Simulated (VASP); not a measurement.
# Sn2PbO3 (P4mm) in VASP: relaxation of cell and atoms with PBE

Aim: the relaxation of cell and atoms of Sn2PbO3 with PBE.

All numbers are computed with VASP 6.6.1; they aren't measurements. Logs are shortened: lines on timing, memory, paths and dates and some standing lists are left out, and cuts for length are marked.

### Step 1. The cell of the first run

It takes space group P4mm (No. 99, tetragonal). Conventional cell: a = 3.635 Å, b = 3.635 Å, c = 7.729 Å, α = 90.00°, β = 90.00°, γ = 90.00°. Sn (site symmetry 4mm) has 4 Pb at 2.72 Å and 5 O at 2.73 to 2.78 Å and 4 Sn at 3.63 Å within 3.7 Å. Within 3.7 Å of Sn (site symmetry 4mm) lie 8 O at 2.71 to 2.74 Å and 1 Pb at 2.76 Å and 4 Sn at 3.63 Å. Pb (site symmetry 4mm) has 5 Sn at 2.72 to 2.76 Å and 8 O at 3.19 to 3.44 Å and 4 Pb at 3.63 Å within 3.7 Å. Within 3.7 Å of O (site symmetry 2mm) lie 10 O at 2.57 to 3.63 Å and 4 Sn at 2.73 to 2.74 Å and 2 Pb at 3.44 Å. O (site symmetry 4mm) has 5 Sn at 2.71 to 2.78 Å and 4 Pb at 3.19 Å and 8 O at 3.44 to 3.63 Å within 3.7 Å.

The cell was generated, and may not be a known phase.

### Step 2. Relaxation of cell and atoms, PBE

INCAR reads:

```
SYSTEM = Sn2PbO3
PREC = Accurate ; ENCUT = 600
EDIFF = 1E-7 ; ISMEAR = 0
SIGMA = 0.15 ; LREAL = .False.
LASPH = .True. ; NELM = 120
ALGO = Normal ; ISIF = 3
LWAVE = .False. ; LCHARG = .False.
GGA = PE ; IBRION = 2
NSW = 36 ; EDIFFG = -0.08
GGA_COMPAT = .False. ; NELMIN = 4
```

KPOINTS reads:

```
regular mesh
0
Gamma
  3 3 2
  0 0 0
```

POSCAR reads:

```
Sn2PbO3
1.0
    3.6348496100      0.0000000000      0.0000000000
    0.0000000000      3.6348496100      0.0000000000
    0.0000000000      0.0000000000      7.7292447400
Sn Pb O
2 1 3
Direct
    0.5000000000      0.5000000000      0.7365469900
    0.0000000000      0.0000000000      0.2648670100
    0.0000000000      0.0000000000      0.6217470200
    0.5000000000      0.0000000000      0.9998509900
    0.0000000000      0.5000000000      0.9998509900
    0.5000000000      0.5000000000      0.3771390000
```

Potentials or basis: VASP PAW PBE potentials, release 64 (Sn_d, Pb_d, O).

The run is started by

```sh
$ cat potpaw_PBE.64/Sn_d/POTCAR potpaw_PBE.64/Pb_d/POTCAR potpaw_PBE.64/O/POTCAR > POTCAR
$ mpirun -np 1 vasp_std > vasp.out
```

OUTCAR:

```text
SYSTEM = Sn2PbO3
   PREC = Accurate
   ENCUT = 600
   EDIFF = 1E-7
   ISMEAR = 0
   LREAL = .False.
   LASPH = .True.
   NELM = 120
   ISIF = 3
   GGA = PE
   IBRION = 2
   NSW = 36
   EDIFFG = -0.08
   NELMIN = 4

 ion  position               nearest neighbor table
   1  0.500  0.500  0.737-   3 2.72   3 2.72   3 2.72   3 2.72   4 2.73   5 2.73   5 2.73   4 2.73
                             6 2.78
   2  0.000  0.000  0.265-   6 2.71   6 2.71   6 2.71   6 2.71   5 2.74   4 2.74   4 2.74   5 2.74
                             3 2.76
   3  0.000  0.000  0.622-   1 2.72   1 2.72   1 2.72   1 2.72   2 2.76
   4  0.500  0.000  1.000-   1 2.73   1 2.73   2 2.74   2 2.74
   5  0.000  0.500  1.000-   1 2.73   1 2.73   2 2.74   2 2.74
   6  0.500  0.500  0.377-   2 2.71   2 2.71   2 2.71   2 2.71   1 2.78

  LATTYP: Found a simple tetragonal cell.
 ALAT       =     3.6348496100
 C/A-ratio  =     2.1264276571

  Lattice vectors:

 A1 = (   3.6348496100,   0.0000000000,   0.0000000000)
 A2 = (   0.0000000000,   3.6348496100,   0.0000000000)
 A3 = (   0.0000000000,   0.0000000000,   7.7292447400)

Analysis of symmetry for initial positions (statically):
=====================================================================
 Subroutine PRICEL returns:
 Original cell was already a primitive cell.

 Routine SETGRP: Setting up the symmetry group for a
 simple tetragonal supercell.

 Subroutine GETGRP returns: Found  8 space group operations
 (whereof  8 operations were pure point group operations)
 out of a pool of 16 trial point group operations.

The static configuration has the point symmetry C_4v.

Analysis of symmetry for dynamics (positions and initial velocities):
=====================================================================
 Subroutine PRICEL returns:
 Original cell was already a primitive cell.

 Routine SETGRP: Setting up the symmetry group for a
 simple tetragonal supercell.

 Subroutine GETGRP returns: Found  8 space group operations
 (whereof  8 operations were pure point group operations)
 out of a pool of 16 trial point group operations.

The dynamic configuration has the point symmetry C_4v.

 Subroutine INISYM returns: Found  8 space group operations
 (whereof  8 operations are pure point group operations),
 and found     1 'primitive' translations

----------------------------------------------------------------------------------------

                                     Primitive cell

  volume of cell :     102.1198

  direct lattice vectors                    reciprocal lattice vectors
     3.634849610  0.000000000  0.000000000     0.275114546  0.000000000  0.000000000
     0.000000000  3.634849610  0.000000000     0.000000000  0.275114546  0.000000000
     0.000000000  0.000000000  7.729244740     0.000000000  0.000000000  0.129378747

  length of vectors
     3.634849610  3.634849610  7.729244740     0.275114546  0.275114546  0.129378747

  position of ions in fractional coordinates (direct lattice)
     0.500000000  0.500000000  0.736546990
     0.000000000  0.000000000  0.264867010
     0.000000000  0.000000000  0.621747020
     0.500000000  0.000000000  0.999850990
     0.000000000  0.500000000  0.999850990
     0.500000000  0.500000000  0.377139000

  ion indices of the primitive-cell ions
   primitive index   ion index
                 1           1
                 2           2
                 3           3
                 4           4
                 5           5
                 6           6

----------------------------------------------------------------------------------------

 KPOINTS: regular mesh

Automatic generation of k-mesh.
 Grid dimensions read from file:
 generate k-points for:    3    3    2

 Generating k-lattice:

  Cartesian coordinates                     Fractional coordinates (reciprocal lattice)
     0.091704849  0.000000000  0.000000000     0.333333333  0.000000000  0.000000000
     0.000000000  0.091704849  0.000000000     0.000000000  0.333333333  0.000000000
     0.000000000  0.000000000  0.064689374     0.000000000  0.000000000  0.500000000

  Length of vectors
     0.091704849  0.091704849  0.064689374

  Shift w.r.t. Gamma in fractional coordinates (k-lattice)
     0.000000000  0.000000000  0.000000000

 Subroutine IBZKPT returns following result:
 ===========================================

 Found      6 irreducible k-points:

 Following reciprocal coordinates:
            Coordinates               Weight
  0.000000  0.000000  0.000000      1.000000
  0.333333  0.000000  0.000000      4.000000
  0.333333  0.333333  0.000000      4.000000
  0.000000  0.000000  0.500000      1.000000
  0.333333  0.000000  0.500000      4.000000
  0.333333  0.333333  0.500000      4.000000
   k-points           NKPTS =      6   k-points in BZ     NKDIM =      6   number of bands    NBANDS=     36
   number of dos      NEDOS =    301   number of ions     NIONS =      6
   total plane-waves  NPLWV =  57600
   dimension x,y,z NGX =    30 NGY =   30 NGZ =   64
   dimension x,y,z NGXF=    60 NGYF=   60 NGZF=  128
   ions per type =               2   1   3
   NGX,Y,Z   is equivalent  to a cutoff of  13.72, 13.72, 13.77 a.u.
   NGXF,Y,Z  is equivalent  to a cutoff of  27.44, 27.44, 27.53 a.u.
 SYSTEM =  Sn2PbO3
   PREC   = accura    normal or accurate (medium, high low for compatibility)
   ISTART =      0    job   : 0-new  1-cont  2-samecut
   ICHARG =      2    charge: 1-file 2-atom 10-const
   ISPIN  =      1    spin polarized calculation?
   LNONCOLLINEAR =      F non collinear calculations
   LSORBIT =      F    spin-orbit coupling
   LASPH  =      T    aspherical Exc in radial PAW
   ENCUT  =  600.0 eV  44.10 Ry    6.64 a.u.   7.26  7.26 15.44*2*pi/ulx,y,z
   NELM   =    120;   NELMIN=  4; NELMDL= -5     # of ELM steps
   EDIFF  = 0.1E-06   stopping-criterion for ELM
   LREAL  =      F    real-space projection
   EDIFFG = -.8E-01   stopping-criterion for IOM
   NSW    =     36    number of steps for IOM
   IBRION =      2    ionic relax: 0-MD 1-quasi-New 2-CG
   NFREE  =      1    steps in history (QN), initial steepest desc. (CG)
   ISIF   =      3    stress and relaxation
   ISYM   =      2    0-nonsym 1-usesym 2-fastsym
   POTIM  = 0.5000    time-step for ionic-motion
   TEBEG  =    0.0;   TEEND  =   0.0 temperature during run
   PSTRESS=    0.0 pullay stress
   NELECT =      60.0000    total number of electrons
   NUPDOWN=      -1.0000    fix difference up-down
   EMIN   =  10.00;   EMAX   =-10.00  energy-range for DOS
   EFERMI =   0.00;   METHOD = LEGACY
   ISMEAR =     0;   SIGMA  =   0.15  broadening in eV -4-tet -1-fermi 0-gaus
   EFERMI_NEDOS =   21; number of points for ismear=-14 and -15
   IALGO  =     38    algorithm
   IMIX   =      4    mixing-type and parameters
     AMIX     =   0.40;   BMIX     =  1.00
     AMIX_MAG =   1.60;   BMIX_MAG =  1.00
  volume/ion in A,a.u.               =      17.02       114.86
  Fermi-wavevector in a.u.,A,eV,Ry     =   1.371161  2.591119 25.580092  1.880084
  Thomas-Fermi vector in A             =   2.496883
   LORBIT       =      0    0 simple, 1 ext, 2 COOP (PROOUT), +10 PAW based schemes
   GGA     = PE    functional components
   LHFCALC =     F    Hartree Fock is set to
   AEXX    =    0.0000 exact exchange contribution
   IVDW    =     0    specifies the selected vdW correction
   LEPSILON=     F    determine dielectric tensor
   LRPA    =     F    only Hartree local field effects (RPA)
 conjugate gradient relaxation of ions
 non-spin polarized calculation
 Gauss-broadening in eV      SIGMA  =   0.15
  energy-cutoff  :      600.00
  volume of cell :      102.12
 maximum number of plane-waves:      3422
 NGX is ok and might be reduce to    30

--------------------------------------- Ionic step        1  -------------------------------------------

 number of electron      59.9999990 magnetization

 Free energy of the ion-electron system (eV)
  ---------------------------------------------------
  ext. energy  EPLUGINS =         0.00000000
  ---------------------------------------------------
  free energy    TOTEN  =       -23.79775277 eV

  energy without entropy =      -23.75785678  energy(sigma->0) =      -23.77780477

------------------------ aborting loop because EDIFF is reached ----------------------------------------

  FORCE on cell =-STRESS in cart. coord.  units (eV):
  Direction    XX          YY          ZZ          XY          YZ          ZX
  --------------------------------------------------------------------------------------
  -------------------------------------------------------------------------------------
  Total        6.4800912      6.4800912     -9.0059003      0.0000000      0.0000000      0.0000000
  in kB      101.6674078    101.6674078   -141.2953158      0.0000000      0.0000000      0.0000000
  external PRESSURE =      20.6798333 kB  Pullay stress =       0.0000000 kB
[... 101 lines left out ...]
  FREE ENERGIE OF THE ION-ELECTRON SYSTEM (eV)
  ---------------------------------------------------
  free  energy   TOTEN  =       -28.3719601786 eV

  energy  without entropy=      -28.3558956050  energy(sigma->0) =      -28.36392789

 E-fermi :   6.6281     XC(G=0): -10.0552

 val. band max:        6.0589997883   @ k =   0.0000   0.0000   0.0000
 cond. band min:       7.2229205456   @ k =   0.3333   0.0000   0.0000
 fundamental gap:      1.1639207573
 Fermi energy:         6.6281055055

 k-point     1 :       0.0000    0.0000    0.0000
  band No.  band energies     occupation
      1     -15.9571      2.00000
      2     -15.5219      2.00000
      3     -15.4404      2.00000
      4     -15.4404      2.00000
      5     -15.4271      2.00000
      6     -15.3866      2.00000
[... 223 lines left out ...]
     35      10.0696      0.00000
     36      11.3535      0.00000

[... ionic steps 4 to 29 ...]

--------------------------------------- Ionic step       30  -------------------------------------------

 number of electron      59.9999974 magnetization

------------------------ aborting loop because EDIFF is reached ----------------------------------------

  FORCE on cell =-STRESS in cart. coord.  units (eV):
  Direction    XX          YY          ZZ          XY          YZ          ZX
  --------------------------------------------------------------------------------------
  -------------------------------------------------------------------------------------
  Total       -0.0127671     -0.0127671     -0.1770412      0.0000000      0.0000000      0.0000000
  in kB       -0.1626022     -0.1626022     -2.2547950      0.0000000      0.0000000      0.0000000
  external PRESSURE =      -0.8599998 kB  Pullay stress =       0.0000000 kB
[... 65 lines left out ...]
  energy  without entropy=      -32.2252691343  energy(sigma->0) =      -32.22526913

--------------------------------------- Ionic step       32  -------------------------------------------

 number of electron      59.9999979 magnetization

 Free energy of the ion-electron system (eV)
  ---------------------------------------------------
  ext. energy  EPLUGINS =         0.00000000
  ---------------------------------------------------
  free energy    TOTEN  =       -32.22582648 eV

  energy without entropy =      -32.22582648  energy(sigma->0) =      -32.22582648

 E-fermi :   5.4482     XC(G=0):  -9.3474

 val. band max:        4.6875818521   @ k =   0.3333   0.0000   0.0000
 cond. band min:       6.3144442579   @ k =   0.3333   0.3333   0.0000
 fundamental gap:      1.6268624057
 Fermi energy:         5.4481903395

 k-point     1 :       0.0000    0.0000    0.0000
  band No.  band energies     occupation
      1     -17.1045      2.00000
      2     -16.7163      2.00000
      3     -16.6435      2.00000
      4     -16.6435      2.00000
      5     -16.6262      2.00000
      6     -16.6000      2.00000
[... 256 lines left out ...]
  FREE ENERGIE OF THE ION-ELECTRON SYSTEM (eV)
  ---------------------------------------------------
  free  energy   TOTEN  =       -32.2258264825 eV

  energy  without entropy=      -32.2258264825  energy(sigma->0) =      -32.22582648

 reached required accuracy - stopping structural energy minimisation
```

Wall time 11 min (1 thread of Intel Xeon 8481C, shared host); peak memory 0.26 GiB.

Results:

| Quantity | Value |
| --- | --- |
| Free energy | -32.2258 eV |
| Relaxed volume | 20.99 Å³/atom |
| Relaxed cell | a = 3.695 Å, b = 3.695 Å, c = 9.222 Å, α = 90.00°, β = 90.00°, γ = 90.00° |
| Space group after relaxing (to 0.1 Å) | P4mm (No. 99) |
| Energy gained by relaxing | 1404.7 meV/atom |
| Ionic steps | 32 |
| Pressure after relaxing | 0.1 GPa |
| Largest force after relaxing | 0.044 eV/Å |
| Band gap on the k mesh | 1.63 eV (least direct gap 1.64 eV) |

Forces in eV/Å, atoms in the order of the input:
```
Sn   0.000  0.000  0.005
Sn   0.000  0.000 -0.015
Pb   0.000  0.000 -0.005
O    0.000  0.000  0.029
O    0.000  0.000  0.029
O    0.000  0.000 -0.044
```

Stress tensor (GPa, compression positive):
```
0.02 0.00 0.00
0.00 0.02 0.00
0.00 0.00 0.22
```

Step by step:
```tsv
step	energy change (eV)	largest force (eV/Å)	pressure (GPa)	volume (Å³)
1	0.0000	5.3654	2.07	102.12
2	-3.0651	5.2543	-5.40	104.85
3	-4.5742	5.8663	0.60	106.68
4	-5.0289	5.8609	-2.68	106.90
5	-5.7229	1.6582	0.47	106.47
6	-5.8048	1.1345	-1.03	106.58
7	-6.1107	1.1208	-0.64	105.57
8	-6.8947	2.0648	0.88	101.85
9	-6.4085	3.9317	9.11	91.83
10	-7.1856	2.2764	2.39	98.91
11	-7.1947	2.3500	3.02	97.94
12	-7.5417	1.6186	1.80	100.08
13	-7.8077	2.3011	1.16	102.75
14	-7.7129	4.1527	2.93	107.61
15	-7.8702	3.1001	1.70	104.71
16	-8.2553	0.7061	2.38	109.36
17	-8.3067	0.4926	3.13	111.56
18	-8.3592	0.5761	-1.03	118.56
19	-8.3610	0.4748	-0.43	117.41
20	-8.3758	0.2292	-0.31	118.44
21	-8.3801	0.1644	-0.20	119.30
22	-8.3932	0.1596	0.41	119.63
23	-8.4011	0.3592	1.71	120.24
24	-8.4053	0.3056	1.61	120.73
25	-8.4147	0.2329	1.33	122.18
26	-8.4190	0.2220	0.80	125.07
27	-8.4197	0.1282	0.95	124.28
28	-8.4236	0.1478	0.60	124.78
29	-8.4266	0.1911	-0.16	125.92
30	-8.4267	0.1867	-0.09	125.80
31	-8.4275	0.1192	-0.02	125.84
32	-8.4281	0.0439	0.09	125.92
```

Final structure:
```
CELL_PARAMETERS angstrom
3.69507 0.00000 0.00000
0.00000 3.69507 0.00000
0.00000 0.00000 9.22233
ATOMIC_POSITIONS crystal
Sn 0.50000 0.50000 0.88180
Sn 0.00000 0.00000 0.14613
Pb 0.00000 0.00000 0.48570
O 0.50000 0.00000 0.01554
O 0.00000 0.50000 0.01554
O 0.50000 0.50000 0.45529
```

Levels at points of the mesh, in eV from the valence-band top:
```
           k point  band 27  band 28  band 29  band 30  band 31  band 32  band 33  band 34
(0.00, 0.00, 0.00)    -2.56    -1.34    -1.34    -0.05     2.29     3.09     4.25     4.66
(0.00, 0.00, 0.50)    -1.51    -1.34    -1.34    -0.55     1.80     2.94     4.62     4.62
```

Caveat: the k points lie up to 0.57 Å⁻¹ apart in the final cell; the volume moved by over 15 % at a fixed basis, so the end points are rough; spin-orbit coupling is left out, which moves the levels of the heavy elements; the relaxation stopped at a loose force limit of 0.08 eV/Å, so its end isn't a converged minimum. A k mesh can miss the band edges.
